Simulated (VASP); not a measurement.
# Si (Fd-3m) in VASP: notebook

Runs on Si. Level: r2SCAN. Tasks: single point.

Everything below comes from runs of VASP 6.6.1. Logs are shortened: lines on timing, memory, paths and dates and some standing lists are left out, and cuts for length are marked.

**1. The cell of the first run**

It takes space group Fd-3m (No. 227, cubic). The conventional cell has a = 5.203 Å, b = 5.203 Å, c = 5.203 Å, α = 90.00°, β = 90.00°, γ = 90.00°. Within 3.0 Å of Si (site symmetry -43m) lie 4 Si at 2.25 Å.

**2. Single point, r2SCAN (17.61 Å³/atom)**

POSCAR reads:

```
Si
1.0
    0.0000000000      2.6017409824      2.6017409824
    2.6017409824      0.0000000000      2.6017409824
    2.6017409824      2.6017409824      0.0000000000
Si
2
Direct
    0.0000000000      0.0000000000      0.0000000000
    0.2500000000      0.2500000000      0.2500000000
```

INCAR.step1 reads:

```
SYSTEM = Si
ALGO = Normal
EDIFF = 1E-5
ENCUT = 550
GGA = PE
GGA_COMPAT = .FALSE.
ISMEAR = 0
LASPH = .TRUE.
LCHARG = .FALSE.
LREAL = .FALSE.
LWAVE = .TRUE.
NBANDS = 11
NELM = 120
PREC = Accurate
SIGMA = 0.01
```

INCAR.step2 reads:

```
SYSTEM = Si
ALGO = Normal
EDIFF = 1E-6
ENCUT = 550
GGA_COMPAT = .FALSE.
ISIF = 2
ISMEAR = 0
ISTART = 1
LASPH = .TRUE.
LCHARG = .FALSE.
LMIXTAU = .TRUE.
LREAL = .FALSE.
LWAVE = .FALSE.
METAGGA = R2SCAN
NBANDS = 11
NELM = 120
PREC = Accurate
SIGMA = 0.01
```

KPOINTS reads:

```
k-points
0
G
  12 12 12
  0 0 0
```

Potentials or basis: VASP PAW PBE potentials, release 64 (Si).

Launch:

```
cat potpaw_PBE.64/Si/POTCAR > POTCAR
cp INCAR.step1 INCAR
mpirun -np 1 vasp_std > vasp.out
cp INCAR.step2 INCAR
mpirun -np 1 vasp_std > vasp.out
```

OUTCAR:

```text
SYSTEM = Si
   EDIFF = 1E-6
   ENCUT = 550
   ISIF = 2
   ISMEAR = 0
   ISTART = 1
   LASPH = .TRUE.
   LREAL = .FALSE.
   METAGGA = R2SCAN
   NELM = 120
   PREC = Accurate

 ion  position               nearest neighbor table
   1  0.000  0.000  0.000-   2 2.25   2 2.25   2 2.25   2 2.25
   2  0.250  0.250  0.250-   1 2.25   1 2.25   1 2.25   1 2.25

  LATTYP: Found a face centered cubic cell.
 ALAT       =     5.2034819648

  Lattice vectors:

 A1 = (   0.0000000000,   2.6017409824,   2.6017409824)
 A2 = (   2.6017409824,   0.0000000000,   2.6017409824)
 A3 = (   2.6017409824,   2.6017409824,   0.0000000000)

Analysis of symmetry for initial positions (statically):
=====================================================================
 Subroutine PRICEL returns:
 Original cell was already a primitive cell.

 Routine SETGRP: Setting up the symmetry group for a
 face centered cubic supercell.

 Subroutine GETGRP returns: Found 48 space group operations
 (whereof 24 operations were pure point group operations)
 out of a pool of 48 trial point group operations.

The static configuration has the point symmetry T_d .
 The point group associated with its full space group is O_h .

Analysis of symmetry for dynamics (positions and initial velocities):
=====================================================================
 Subroutine PRICEL returns:
 Original cell was already a primitive cell.

 Routine SETGRP: Setting up the symmetry group for a
 face centered cubic supercell.

 Subroutine GETGRP returns: Found 48 space group operations
 (whereof 24 operations were pure point group operations)
 out of a pool of 48 trial point group operations.

The dynamic configuration has the point symmetry T_d .
 The point group associated with its full space group is O_h .

 Subroutine INISYM returns: Found 48 space group operations
 (whereof 24 operations are pure point group operations),
 and found     1 'primitive' translations

----------------------------------------------------------------------------------------

                                     Primitive cell

  volume of cell :      35.2227

  direct lattice vectors                    reciprocal lattice vectors
     0.000000000  2.601740982  2.601740982    -0.192179008  0.192179008  0.192179008
     2.601740982  0.000000000  2.601740982     0.192179008 -0.192179008  0.192179008
     2.601740982  2.601740982  0.000000000     0.192179008  0.192179008 -0.192179008

  length of vectors
     3.679417383  3.679417383  3.679417383     0.332863805  0.332863805  0.332863805

  position of ions in fractional coordinates (direct lattice)
     0.000000000  0.000000000  0.000000000
     0.250000000  0.250000000  0.250000000

  ion indices of the primitive-cell ions
   primitive index   ion index
                 1           1
                 2           2

----------------------------------------------------------------------------------------

 KPOINTS: k-points

Automatic generation of k-mesh.
 Grid dimensions read from file:
 generate k-points for:   12   12   12

 Generating k-lattice:

  Cartesian coordinates                     Fractional coordinates (reciprocal lattice)
    -0.016014917  0.016014917  0.016014917     0.083333333  0.000000000  0.000000000
     0.016014917 -0.016014917  0.016014917     0.000000000  0.083333333  0.000000000
     0.016014917  0.016014917 -0.016014917     0.000000000  0.000000000  0.083333333

  Length of vectors
     0.027738650  0.027738650  0.027738650

  Shift w.r.t. Gamma in fractional coordinates (k-lattice)
     0.000000000  0.000000000  0.000000000

 Subroutine IBZKPT returns following result:
 ===========================================

 Found     72 irreducible k-points:

 Following reciprocal coordinates:
            Coordinates               Weight
  0.000000  0.000000  0.000000      1.000000
  0.083333  0.000000  0.000000      8.000000
  0.166667  0.000000  0.000000      8.000000
  0.250000  0.000000  0.000000      8.000000
  0.333333  0.000000  0.000000      8.000000
  0.416667  0.000000  0.000000      8.000000
[... 16 lines left out ...]
  0.500000  0.166667  0.000000     24.000000
 -0.416667  0.166667  0.000000     24.000000
 [... further k-points ...]
   k-points           NKPTS =     72   k-points in BZ     NKDIM =     72   number of bands    NBANDS=     11
   number of dos      NEDOS =    301   number of ions     NIONS =      2
   total plane-waves  NPLWV =  21952
   dimension x,y,z NGX =    28 NGY =   28 NGZ =   28
   dimension x,y,z NGXF=    56 NGYF=   56 NGZF=   56
   ions per type =               2
   NGX,Y,Z   is equivalent  to a cutoff of  12.65, 12.65, 12.65 a.u.
   NGXF,Y,Z  is equivalent  to a cutoff of  25.30, 25.30, 25.30 a.u.
 SYSTEM =  Si
   PREC   = accura    normal or accurate (medium, high low for compatibility)
   ISTART =      1    job   : 0-new  1-cont  2-samecut
   ICHARG =      0    charge: 1-file 2-atom 10-const
   ISPIN  =      1    spin polarized calculation?
   LNONCOLLINEAR =      F non collinear calculations
   LSORBIT =      F    spin-orbit coupling
   LASPH  =      T    aspherical Exc in radial PAW
   ENCUT  =  550.0 eV  40.42 Ry    6.36 a.u.   7.04  7.04  7.04*2*pi/ulx,y,z
   NELM   =    120;   NELMIN=  2; NELMDL=  0     # of ELM steps
   EDIFF  = 0.1E-05   stopping-criterion for ELM
   LREAL  =      F    real-space projection
   EDIFFG = 0.1E-04   stopping-criterion for IOM
   NSW    =      0    number of steps for IOM
   IBRION =     -1    ionic relax: 0-MD 1-quasi-New 2-CG
   NFREE  =      0    steps in history (QN), initial steepest desc. (CG)
   ISIF   =      2    stress and relaxation
   ISYM   =      2    0-nonsym 1-usesym 2-fastsym
   POTIM  = 0.5000    time-step for ionic-motion
   TEBEG  =    0.0;   TEEND  =   0.0 temperature during run
   PSTRESS=    0.0 pullay stress
   NELECT =       8.0000    total number of electrons
   NUPDOWN=      -1.0000    fix difference up-down
   EMIN   =  10.00;   EMAX   =-10.00  energy-range for DOS
   EFERMI =   0.00;   METHOD = LEGACY
   ISMEAR =     0;   SIGMA  =   0.01  broadening in eV -4-tet -1-fermi 0-gaus
   EFERMI_NEDOS =   21; number of points for ismear=-14 and -15
   IALGO  =     38    algorithm
   IMIX   =      4    mixing-type and parameters
     AMIX     =   0.40;   BMIX     =  1.00
     AMIX_MAG =   1.60;   BMIX_MAG =  1.00
  volume/ion in A,a.u.               =      17.61       118.85
  Fermi-wavevector in a.u.,A,eV,Ry     =   0.998843  1.887540 13.574373  0.997688
  Thomas-Fermi vector in A             =   2.131094
   LORBIT       =      0    0 simple, 1 ext, 2 COOP (PROOUT), +10 PAW based schemes
   METAGGA = R2SCAN    functional components
   LHFCALC =     F    Hartree Fock is set to
   AEXX    =    0.0000 exact exchange contribution
   IVDW    =     0    specifies the selected vdW correction
   LEPSILON=     F    determine dielectric tensor
   LRPA    =     F    only Hartree local field effects (RPA)
 non-spin polarized calculation
 Gauss-broadening in eV      SIGMA  =   0.01
  energy-cutoff  :      550.00
  volume of cell :       35.22
 maximum number of plane-waves:      1056
   NGX = 15   NGY = 15   NGZ = 15

 number of electron       7.9999999 magnetization

 Free energy of the ion-electron system (eV)
  ---------------------------------------------------
  ext. energy  EPLUGINS =         0.00000000
  ---------------------------------------------------
  free energy    TOTEN  =       -17.31110739 eV

  energy without entropy =      -17.31110739  energy(sigma->0) =      -17.31110739

 E-fermi :   7.2256     XC(G=0): -10.3761

 val. band max:        7.1241219721   @ k =   0.0000   0.0000   0.0000
 cond. band min:       7.6472840248   @ k =   0.4167   0.4167   0.0000
 fundamental gap:      0.5231620527
 Fermi energy:         7.2256062729

 k-point     1 :       0.0000    0.0000    0.0000
  band No.  band energies     occupation
      1      -6.3699      2.00000
      2       7.1241      2.00000
      3       7.1241      2.00000
      4       7.1241      2.00000
      5       9.9300      0.00000
      6       9.9300      0.00000
      7       9.9300      0.00000
      8      12.7639      0.00000
      9      15.2954      0.00000
     10      15.2954      0.00000
     11      16.4582      0.00000

 k-point     2 :       0.0833    0.0000    0.0000
  band No.  band energies     occupation
      1      -6.2633      2.00000
      2       6.2188      2.00000
      3       6.9509      2.00000
      4       6.9509      2.00000
      5      10.1675      0.00000
      6      10.1853      0.00000
      7      10.1853      0.00000
      8      13.2661      0.00000
      9      15.0001      0.00000
     10      15.0001      0.00000
     11      16.8813      0.00000

 k-point     3 :       0.1667    0.0000    0.0000
  band No.  band energies     occupation
      1      -5.9463      2.00000
      2       4.5280      2.00000
      3       6.5889      2.00000
      4       6.5889      2.00000
      5      10.1645      0.00000
      6      10.6927      0.00000
      7      10.6927      0.00000
      8      14.5288      0.00000
      9      14.6024      0.00000
     10      14.6024      0.00000
     11      17.5999      0.00000

 k-point     4 :       0.2500    0.0000    0.0000
  band No.  band energies     occupation
      1      -5.4298      2.00000
      2       2.7646      2.00000
      3       6.2310      2.00000
      4       6.2310      2.00000
      5       9.9390      0.00000
      6      10.9755      0.00000
      7      10.9755      0.00000
      8      14.7967      0.00000
      9      14.7967      0.00000
     10      15.8194      0.00000
     11      17.4542      0.00000

 k-point     5 :       0.3333    0.0000    0.0000
  band No.  band energies     occupation
      1      -4.7436      2.00000
      2       1.1346      2.00000
      3       5.9564      2.00000
      4       5.9564      2.00000
      5       9.7096      0.00000
      6      10.8856      0.00000
      7      10.8856      0.00000
      8      15.7943      0.00000
      9      15.7943      0.00000
     10      16.0589      0.00000
     11      18.2378      0.00000
[... 211 lines left out ...]
 k-point    21 :       0.3333    0.1667    0.0000
  band No.  band energies     occupation
      1      -4.8426      2.00000
      2       2.2795      2.00000
      3       4.8720      2.00000
      4       5.0438      2.00000
      5       9.2864      0.00000
      6      11.6437      0.00000
      7      12.4378      0.00000
      8      12.8057      0.00000
      9      16.9839      0.00000
     10      18.2336      0.00000
     11      19.0121      0.00000

 k-point    22 :       0.4167    0.1667    0.0000
  band No.  band energies     occupation
      1      -4.1164      2.00000
      2       0.8141      2.00000
      3       4.3714      2.00000
      4       4.9522      2.00000
      5       9.3331      0.00000
      6      12.0976      0.00000
      7      12.5116      0.00000
      8      12.8860      0.00000
      9      18.1859      0.00000
     10      18.3209      0.00000
     11      20.2057      0.00000

 k-point    23 :       0.5000    0.1667    0.0000
  band No.  band energies     occupation
      1      -3.3967      2.00000
      2      -0.3180      2.00000
      3       3.9660      2.00000
      4       5.0230      2.00000
      5       9.3897      0.00000
      6      11.9956      0.00000
      7      12.1540      0.00000
      8      14.4246      0.00000
      9      17.7141      0.00000
     10      18.6646      0.00000
     11      20.4984      0.00000

 k-point    24 :      -0.4167    0.1667    0.0000
  band No.  band energies     occupation
      1      -3.2482      2.00000
      2      -0.5205      2.00000
      3       3.7019      2.00000
      4       5.2468      2.00000
      5       9.6005      0.00000
      6      11.8858      0.00000
      7      11.9248      0.00000
      8      16.2069      0.00000
      9      16.7805      0.00000
     10      16.9460      0.00000
     11      19.7832      0.00000

 [... further k-points ...]

------------------------ aborting loop because EDIFF is reached ----------------------------------------

  FORCE on cell =-STRESS in cart. coord.  units (eV):
  Direction    XX          YY          ZZ          XY          YZ          ZX
  --------------------------------------------------------------------------------------
  -------------------------------------------------------------------------------------
  Total        3.7603357      3.7603357      3.7603357     -0.0000000     -0.0000000     -0.0000000
  in kB      171.0468322    171.0468322    171.0468322     -0.0000000     -0.0000000     -0.0000000
  external PRESSURE =     171.0468322 kB  Pullay stress =       0.0000000 kB

 VOLUME and BASIS-vectors are now :
 -----------------------------------------------------------------------------
  energy-cutoff  :      550.00
  volume of cell :       35.22
      direct lattice vectors                 reciprocal lattice vectors
     0.000000000  2.601740982  2.601740982    -0.192179008  0.192179008  0.192179008
     2.601740982  0.000000000  2.601740982     0.192179008 -0.192179008  0.192179008
     2.601740982  2.601740982  0.000000000     0.192179008  0.192179008 -0.192179008

 POSITION                                       TOTAL-FORCE (eV/Angst)
 -----------------------------------------------------------------------------------
      0.00000      0.00000      0.00000         0.000000      0.000000      0.000000
      1.30087      1.30087      1.30087        -0.000000     -0.000000     -0.000000
 -----------------------------------------------------------------------------------
    total drift:                                0.000000      0.000000     -0.000000

  FREE ENERGIE OF THE ION-ELECTRON SYSTEM (eV)
  ---------------------------------------------------
  free  energy   TOTEN  =       -17.3111073857 eV

  energy  without entropy=      -17.3111073857  energy(sigma->0) =      -17.31110739
```

Wall time 58 s (1 thread of Intel Xeon (Emerald Rapids), shared host); peak memory 0.17 GiB.

What came out:

* Free energy: -17.3111 eV
* Pressure: 17.1 GPa
* Band gap on the k mesh: 0.52 eV (least direct gap 2.81 eV)

Caveat: the cell stands under pressure; the PAW data sets were made with another functional, which shifts forces and pressure a little. A k mesh can miss the band edges.

**3. Single point, r2SCAN (19.41 Å³/atom)**

This run uses another cell than the first one, of 19.41 Å³/atom.

POSCAR reads:

```
Si
1.0
    0.0000000000      2.6875738825      2.6875738825
    2.6875738825      0.0000000000      2.6875738825
    2.6875738825      2.6875738825      0.0000000000
Si
2
Direct
    0.0000000000      0.0000000000      0.0000000000
    0.2500000000      0.2500000000      0.2500000000
```

INCAR.step1 reads:

```
PREC = Accurate ; ENCUT = 550
ISMEAR = 0 ; SIGMA = 0.01
LREAL = F ; LASPH = T
NELM = 120 ; NBANDS = 11
GGA = PE ; ALGO = Normal
EDIFF = 1E-5 ; LWAVE = T
LCHARG = F ; GGA_COMPAT = F
```

INCAR.step2 reads:

```
PREC = Accurate ; ENCUT = 550
EDIFF = 1E-6 ; ISMEAR = 0
SIGMA = 0.01 ; LREAL = F
LASPH = T ; NELM = 120
ALGO = Normal ; ISIF = 2
LWAVE = F ; LCHARG = F
METAGGA = R2SCAN ; LMIXTAU = T
NBANDS = 11 ; ISTART = 1
GGA_COMPAT = F
```

KPOINTS reads:

```
Automatic mesh
0
Gamma
  12 12 12
```

Potentials or basis: VASP PAW PBE potentials, release 64 (Si).

Launch:

```
cat potpaw_PBE.64/Si/POTCAR > POTCAR
cp INCAR.step1 INCAR
mpirun -np 1 vasp_std > vasp.out
cp INCAR.step2 INCAR
mpirun -np 1 vasp_std > vasp.out
```

Wall time 2.1 min (1 thread of Intel Xeon 8481C, shared host); peak memory 0.17 GiB.

Results (log left out):

```yaml
Free_energy: -17.5340 eV
Pressure: 3.8 GPa
Band_gap_on_the_k_mesh: 0.72 eV (least direct gap 2.77 eV)
```

Levels at points of the mesh, in eV from the valence-band top:
```tsv
k point	band 1	band 2	band 3	band 4	band 5	band 6	band 7	band 8
(0.00, 0.00, 0.00)	-12.75	0.00	0.00	0.00	2.77	2.77	2.77	4.38
(0.50, 0.00, 0.00)	-10.21	-7.42	-1.30	-1.30	2.00	3.57	3.57	8.39
(0.50, 0.50, 0.00)	-8.26	-8.26	-3.10	-3.10	0.86	0.86	11.17	11.17
```

Caveat: the cell stands under pressure; the PAW data sets were made with another functional, which shifts forces and pressure a little.

**4. Single point, r2SCAN (20.01 Å³/atom)**

This run uses another cell than the first one, of 20.01 Å³/atom.

POSCAR reads:

```
Si
1.0
    0.0000000000      2.7150000000      2.7150000000
    2.7150000000      0.0000000000      2.7150000000
    2.7150000000      2.7150000000      0.0000000000
Si
2
Direct
    0.0000000000      0.0000000000      0.0000000000
    0.2500000000      0.2500000000      0.2500000000
```

INCAR.step1 reads:

```
ALGO = Normal
EDIFF = 1E-5
ENCUT = 550
GGA = PE
GGA_COMPAT = F
ISMEAR = 0
LASPH = T
LCHARG = F
LREAL = F
LWAVE = T
NBANDS = 11
NELM = 120
PREC = Accurate
SIGMA = 0.01
```

INCAR.step2 reads:

```
ALGO = Normal
EDIFF = 1E-6
ENCUT = 550
GGA_COMPAT = F
ISIF = 2
ISMEAR = 0
ISTART = 1
LASPH = T
LCHARG = F
LMIXTAU = T
LREAL = F
LWAVE = F
METAGGA = R2SCAN
NBANDS = 11
NELM = 120
PREC = Accurate
SIGMA = 0.01
```

KPOINTS reads:

```
k-points
0
Gamma
  12 12 12
```

Launch:

```
cat potpaw_PBE.64/Si/POTCAR > POTCAR
cp INCAR.step1 INCAR
mpirun -np 1 vasp_std > vasp.out
cp INCAR.step2 INCAR
mpirun -np 1 vasp_std > vasp.out
```

Wall time 4.5 min (1 thread of Intel Xeon 8481C, shared host); peak memory 0.17 GiB.

It converged, with:

| Item | Value |
| --- | --- |
| Free energy | -17.5498 eV |
| Pressure | 0.5 GPa |
| Band gap on the k mesh | 0.77 eV (least direct gap 2.76 eV) |

Levels at points of the mesh, in eV from the valence-band top:
```csv
k point,band 1,band 2,band 3,band 4,band 5,band 6,band 7,band 8
"(0.00, 0.00, 0.00)",-12.53,0.00,0.00,0.00,2.76,2.76,2.76,3.99
"(0.50, 0.00, 0.00)",-10.08,-7.27,-1.27,-1.27,1.89,3.59,3.59,8.34
"(0.50, 0.50, 0.00)",-8.16,-8.16,-3.01,-3.01,0.92,0.92,10.89,10.89
```

Caveat: the PAW data sets were made with another functional, which shifts forces and pressure a little. A k mesh can miss the band edges.

**5. The runs side by side**

```tsv
cell	gap on the mesh (eV)	pressure (GPa)
a = 3.679 Å, angles 60.0°, 2 atoms	0.52	17.1
a = 3.801 Å, angles 60.0°, 2 atoms	0.72	3.8
a = 3.840 Å, angles 60.0°, 2 atoms	0.77	0.5
```

Alike in all rows: task single point; level r2SCAN; potentials or basis VASP PAW PBE potentials, release 64 (Si); no spin polarisation; k mesh 12 × 12 × 12; cutoff (eV) 550; smearing gaussian 0.01 eV.

Caveats: the PAW data sets were made with another functional, which shifts forces and pressure a little; the cell stands under pressure (at least some runs).

Absolute energies hang on the potentials; compare differences alone.
